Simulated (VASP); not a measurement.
# PbSe2 (Fm-3m) in VASP: a series of runs

The runs below take PbSe2 through single point, with PBE, HSE06.

Everything below comes from runs of VASP 6.6.1. Logs are shortened: lines on timing, memory, paths and dates and some standing lists are left out, and cuts for length are marked.

### 1 The cell of the first run

It takes space group Fm-3m (No. 225, cubic). The conventional cell has a = 7.073 Å, b = 7.073 Å, c = 7.073 Å, α = 90.00°, β = 90.00°, γ = 90.00°. Pb (site symmetry m-3m) has 8 Se at 3.06 Å within 4.0 Å. Se (site symmetry -43m) has 4 Pb at 3.06 Å and 6 Se at 3.54 Å within 4.0 Å.

### 2 Single point, PBE

Input file INCAR:

```
SYSTEM = PbSe2
  PREC = Accurate
  ENCUT = 500
  EDIFF = 1E-6
  ISMEAR = 1
  SIGMA = 0.05
  LREAL = .FALSE.
  LASPH = .TRUE.
  NELM = 120
  ALGO = Normal
  ISIF = 2
  LWAVE = .FALSE.
  LCHARG = .FALSE.
  GGA = PE
  NBANDS = 20
  GGA_COMPAT = .FALSE.
```

Input file KPOINTS:

```
regular mesh
0
G
  4 4 4
  0 0 0
```

Input file POSCAR:

```
PbSe2
1.0
    0.0000000000      3.5363334643      3.5363334643
    3.5363334643      0.0000000000      3.5363334643
    3.5363334643      3.5363334643      0.0000000000
Pb Se
1 2
Direct
    0.0000000000      0.0000000000      0.0000000000
    0.2500000000      0.2500000000      0.2500000000
    0.7500000000      0.7500000000      0.7500000000
```

Potentials or basis: VASP PAW PBE potentials, release 64 (Pb_d, Se).

Launch:

```sh
$ cat potpaw_PBE.64/Pb_d/POTCAR potpaw_PBE.64/Se/POTCAR > POTCAR
$ mpirun -np 1 vasp_std > vasp.out
```

OUTCAR:

```text
SYSTEM = PbSe2
   PREC = Accurate
   ENCUT = 500
   EDIFF = 1E-6
   ISMEAR = 1
   LREAL = .FALSE.
   LASPH = .TRUE.
   NELM = 120
   ISIF = 2
   GGA = PE

 ion  position               nearest neighbor table
   1  0.000  0.000  0.000-   3 3.06   3 3.06   3 3.06   2 3.06   3 3.06   2 3.06   2 3.06   2 3.06

   2  0.250  0.250  0.250-   1 3.06   1 3.06   1 3.06   1 3.06
   3  0.750  0.750  0.750-   1 3.06   1 3.06   1 3.06   1 3.06

  LATTYP: Found a face centered cubic cell.
 ALAT       =     7.0726669286

  Lattice vectors:

 A1 = (   0.0000000000,   3.5363334643,   3.5363334643)
 A2 = (   3.5363334643,   0.0000000000,   3.5363334643)
 A3 = (   3.5363334643,   3.5363334643,   0.0000000000)

Analysis of symmetry for initial positions (statically):
=====================================================================
 Subroutine PRICEL returns:
 Original cell was already a primitive cell.

 Routine SETGRP: Setting up the symmetry group for a
 face centered cubic supercell.

 Subroutine GETGRP returns: Found 48 space group operations
 (whereof 48 operations were pure point group operations)
 out of a pool of 48 trial point group operations.

The static configuration has the point symmetry O_h .

Analysis of symmetry for dynamics (positions and initial velocities):
=====================================================================
 Subroutine PRICEL returns:
 Original cell was already a primitive cell.

 Routine SETGRP: Setting up the symmetry group for a
 face centered cubic supercell.

 Subroutine GETGRP returns: Found 48 space group operations
 (whereof 48 operations were pure point group operations)
 out of a pool of 48 trial point group operations.

The dynamic configuration has the point symmetry O_h .

 Subroutine INISYM returns: Found 48 space group operations
 (whereof 48 operations are pure point group operations),
 and found     1 'primitive' translations

----------------------------------------------------------------------------------------

                                     Primitive cell

  volume of cell :      88.4483

  direct lattice vectors                    reciprocal lattice vectors
     0.000000000  3.536333464  3.536333464    -0.141389381  0.141389381  0.141389381
     3.536333464  0.000000000  3.536333464     0.141389381 -0.141389381  0.141389381
     3.536333464  3.536333464  0.000000000     0.141389381  0.141389381 -0.141389381

  length of vectors
     5.001130746  5.001130746  5.001130746     0.244893592  0.244893592  0.244893592

  position of ions in fractional coordinates (direct lattice)
     0.000000000  0.000000000  0.000000000
     0.250000000  0.250000000  0.250000000
     0.750000000  0.750000000  0.750000000

  ion indices of the primitive-cell ions
   primitive index   ion index
                 1           1
                 2           2
                 3           3

----------------------------------------------------------------------------------------

 KPOINTS: regular mesh

Automatic generation of k-mesh.
 Grid dimensions read from file:
 generate k-points for:    4    4    4

 Generating k-lattice:

  Cartesian coordinates                     Fractional coordinates (reciprocal lattice)
    -0.035347345  0.035347345  0.035347345     0.250000000  0.000000000  0.000000000
     0.035347345 -0.035347345  0.035347345     0.000000000  0.250000000  0.000000000
     0.035347345  0.035347345 -0.035347345     0.000000000  0.000000000  0.250000000

  Length of vectors
     0.061223398  0.061223398  0.061223398

  Shift w.r.t. Gamma in fractional coordinates (k-lattice)
     0.000000000  0.000000000  0.000000000

 Subroutine IBZKPT returns following result:
 ===========================================

 Found      8 irreducible k-points:

 Following reciprocal coordinates:
            Coordinates               Weight
  0.000000  0.000000  0.000000      1.000000
  0.250000  0.000000  0.000000      8.000000
  0.500000  0.000000  0.000000      4.000000
  0.250000  0.250000  0.000000      6.000000
  0.500000  0.250000  0.000000     24.000000
 -0.250000  0.250000  0.000000     12.000000
  0.500000  0.500000  0.000000      3.000000
 -0.250000  0.500000  0.250000      6.000000
   k-points           NKPTS =      8   k-points in BZ     NKDIM =      8   number of bands    NBANDS=     20
   number of dos      NEDOS =    301   number of ions     NIONS =      3
   total plane-waves  NPLWV =  46656
   dimension x,y,z NGX =    36 NGY =   36 NGZ =   36
   dimension x,y,z NGXF=    72 NGYF=   72 NGZF=   72
   ions per type =               1   2
   NGX,Y,Z   is equivalent  to a cutoff of  11.97, 11.97, 11.97 a.u.
   NGXF,Y,Z  is equivalent  to a cutoff of  23.93, 23.93, 23.93 a.u.
 SYSTEM =  PbSe2
   PREC   = accura    normal or accurate (medium, high low for compatibility)
   ISTART =      0    job   : 0-new  1-cont  2-samecut
   ICHARG =      2    charge: 1-file 2-atom 10-const
   ISPIN  =      1    spin polarized calculation?
   LNONCOLLINEAR =      F non collinear calculations
   LSORBIT =      F    spin-orbit coupling
   LASPH  =      T    aspherical Exc in radial PAW
   ENCUT  =  500.0 eV  36.75 Ry    6.06 a.u.   9.12  9.12  9.12*2*pi/ulx,y,z
   NELM   =    120;   NELMIN=  2; NELMDL= -5     # of ELM steps
   EDIFF  = 0.1E-05   stopping-criterion for ELM
   LREAL  =      F    real-space projection
   EDIFFG = 0.1E-04   stopping-criterion for IOM
   NSW    =      0    number of steps for IOM
   IBRION =     -1    ionic relax: 0-MD 1-quasi-New 2-CG
   NFREE  =      0    steps in history (QN), initial steepest desc. (CG)
   ISIF   =      2    stress and relaxation
   ISYM   =      2    0-nonsym 1-usesym 2-fastsym
   POTIM  = 0.5000    time-step for ionic-motion
   TEBEG  =    0.0;   TEEND  =   0.0 temperature during run
   PSTRESS=    0.0 pullay stress
   NELECT =      26.0000    total number of electrons
   NUPDOWN=      -1.0000    fix difference up-down
   EMIN   =  10.00;   EMAX   =-10.00  energy-range for DOS
   EFERMI =   0.00;   METHOD = LEGACY
   ISMEAR =     1;   SIGMA  =   0.05  broadening in eV -4-tet -1-fermi 0-gaus
   EFERMI_NEDOS =   21; number of points for ismear=-14 and -15
   IALGO  =     38    algorithm
   IMIX   =      4    mixing-type and parameters
     AMIX     =   0.40;   BMIX     =  1.00
     AMIX_MAG =   1.60;   BMIX_MAG =  1.00
  volume/ion in A,a.u.               =      29.48       198.96
  Fermi-wavevector in a.u.,A,eV,Ry     =   1.088519  2.057003 16.121188  1.184874
  Thomas-Fermi vector in A             =   2.224702
   LORBIT       =      0    0 simple, 1 ext, 2 COOP (PROOUT), +10 PAW based schemes
   GGA     = PE    functional components
   LHFCALC =     F    Hartree Fock is set to
   AEXX    =    0.0000 exact exchange contribution
   IVDW    =     0    specifies the selected vdW correction
   LEPSILON=     F    determine dielectric tensor
   LRPA    =     F    only Hartree local field effects (RPA)
 non-spin polarized calculation
 Methfessel and Paxton  Order N= 1 SIGMA  =   0.05
  energy-cutoff  :      500.00
  volume of cell :       88.45
 maximum number of plane-waves:      2272
   NGX = 19   NGY = 19   NGZ = 19

 number of electron      26.0000003 magnetization

 Free energy of the ion-electron system (eV)
  ---------------------------------------------------
  ext. energy  EPLUGINS =         0.00000000
  ---------------------------------------------------
  free energy    TOTEN  =       -10.18326709 eV

  energy without entropy =      -10.17635148  energy(sigma->0) =      -10.18096189

 E-fermi :   3.1951     XC(G=0):  -9.0834

 val. band max:        3.1828228325   @ k =  -0.2500   0.2500   0.0000
 cond. band min:       3.2036475568   @ k =   0.5000   0.2500   0.0000
 fundamental gap:      0.0208247243
 Fermi energy:         3.1950606266

 k-point     1 :       0.0000    0.0000    0.0000
  band No.  band energies     occupation
      1     -12.9153      2.00000
      2     -12.9153      2.00000
      3     -12.9153      2.00000
      4     -12.8744      2.00000
      5     -12.8744      2.00000
      6     -10.0871      2.00000
[... 12 lines left out ...]
     19       9.9428      0.00000
     20       9.9428      0.00000

 k-point     2 :       0.2500    0.0000    0.0000
  band No.  band energies     occupation
      1     -12.9350      2.00000
      2     -12.9105      2.00000
      3     -12.9105      2.00000
      4     -12.8741      2.00000
      5     -12.8741      2.00000
      6      -9.7385      2.00000
[... 12 lines left out ...]
     19      11.0353      0.00000
     20      11.3332      0.00000

 k-point     3 :       0.5000    0.0000    0.0000
  band No.  band energies     occupation
      1     -12.9566      2.00000
      2     -12.9067      2.00000
      3     -12.9067      2.00000
      4     -12.8728      2.00000
      5     -12.8728      2.00000
      6      -8.8841      2.00000
[... 12 lines left out ...]
     19      11.6269      0.00000
     20      11.6269      0.00000

 k-point     4 :       0.2500    0.2500    0.0000
  band No.  band energies     occupation
      1     -12.9458      2.00000
      2     -12.9056      2.00000
      3     -12.9056      2.00000
      4     -12.8772      2.00000
      5     -12.8718      2.00000
      6      -9.6525      2.00000
[... 12 lines left out ...]
     19      11.2536      0.00000
     20      11.9131      0.00000

 k-point     5 :       0.5000    0.2500    0.0000
  band No.  band energies     occupation
      1     -12.9539      2.00000
      2     -12.9143      2.00000
      3     -12.9009      2.00000
      4     -12.8770      2.00000
      5     -12.8713      2.00000
      6      -9.0416      2.00000
[... 12 lines left out ...]
     19      11.8388      0.00000
     20      12.6149      0.00000

 k-point     6 :      -0.2500    0.2500    0.0000
  band No.  band energies     occupation
      1     -12.9379      2.00000
      2     -12.9236      2.00000
      3     -12.9050      2.00000
      4     -12.8744      2.00000
      5     -12.8738      2.00000
      6      -9.2288      2.00000
[... 12 lines left out ...]
     19      12.0485      0.00000
     20      12.5771      0.00000

 k-point     7 :       0.5000    0.5000    0.0000
  band No.  band energies     occupation
      1     -12.9767      2.00000
      2     -12.8958      2.00000
      3     -12.8958      2.00000
      4     -12.8801      2.00000
      5     -12.8692      2.00000
      6      -9.0522      2.00000
[... 12 lines left out ...]
     19      11.1111      0.00000
     20      12.0034      0.00000

 k-point     8 :      -0.2500    0.5000    0.2500
  band No.  band energies     occupation
      1     -12.9381      2.00000
      2     -12.9381      2.00000
      3     -12.8957      2.00000
      4     -12.8773      2.00000
      5     -12.8718      2.00000
      6      -8.6755      2.00000
[... 12 lines left out ...]
     19      12.3843      0.00000
     20      12.3843      0.00000

------------------------ aborting loop because EDIFF is reached ----------------------------------------

  FORCE on cell =-STRESS in cart. coord.  units (eV):
  Direction    XX          YY          ZZ          XY          YZ          ZX
  --------------------------------------------------------------------------------------
  -------------------------------------------------------------------------------------
  Total        0.7278751      0.7278751      0.7278751      0.0000000     -0.0000000      0.0000000
  in kB       13.1849295     13.1849295     13.1849295      0.0000000     -0.0000000      0.0000000
  external PRESSURE =      13.1849295 kB  Pullay stress =       0.0000000 kB

 VOLUME and BASIS-vectors are now :
 -----------------------------------------------------------------------------
  energy-cutoff  :      500.00
  volume of cell :       88.45
      direct lattice vectors                 reciprocal lattice vectors
     0.000000000  3.536333464  3.536333464    -0.141389381  0.141389381  0.141389381
     3.536333464  0.000000000  3.536333464     0.141389381 -0.141389381  0.141389381
     3.536333464  3.536333464  0.000000000     0.141389381  0.141389381 -0.141389381

 POSITION                                       TOTAL-FORCE (eV/Angst)
 -----------------------------------------------------------------------------------
      0.00000      0.00000      0.00000         0.000000      0.000000     -0.000000
      1.76817      1.76817      1.76817        -0.000000     -0.000000      0.000000
      5.30450      5.30450      5.30450         0.000000     -0.000000      0.000000
 -----------------------------------------------------------------------------------
    total drift:                               -0.000000      0.000000      0.000000

  FREE ENERGIE OF THE ION-ELECTRON SYSTEM (eV)
  ---------------------------------------------------
  free  energy   TOTEN  =       -10.1832670903 eV

  energy  without entropy=      -10.1763514816  energy(sigma->0) =      -10.18096189
```

Run time: 24 s. Hardware: 1 thread of Intel Xeon 8481C, shared host; peak memory 0.2 GiB.

Results:

```
Free energy            : -10.1833 eV
Pressure               : 1.3 GPa
Band gap on the k mesh : zero (bands 13 and 14 overlap by 1.47 eV)
```

Levels at points of the mesh, in eV from the Fermi level:
| k point | band 10 | band 11 | band 12 | band 13 | band 14 | band 15 | band 16 | band 17 |
| --- | --- | --- | --- | --- | --- | --- | --- | --- |
| (0.00, 0.00, 0.00) | -2.07 | -2.07 | -0.90 | -0.90 | -0.90 | 2.57 | 2.57 | 2.57 |
| (0.50, 0.00, 0.00) | -2.42 | -2.33 | -1.38 | -1.38 | 0.61 | 4.44 | 4.44 | 5.59 |
| (0.50, 0.50, 0.00) | -3.72 | -1.22 | 0.45 | 0.45 | 0.76 | 2.95 | 5.69 | 5.69 |

Caveat: the k points lie up to 0.38 Å⁻¹ apart, too coarse for converged energies and pressures of a metal; the structure was generated, so it needn't be the stable form of PbSe2; spin-orbit coupling is left out, which moves the levels of the heavy elements.

(Part 1 of 2 ends here.)

The gap in the log of VASP goes by the Fermi energy; the results here count the filled bands.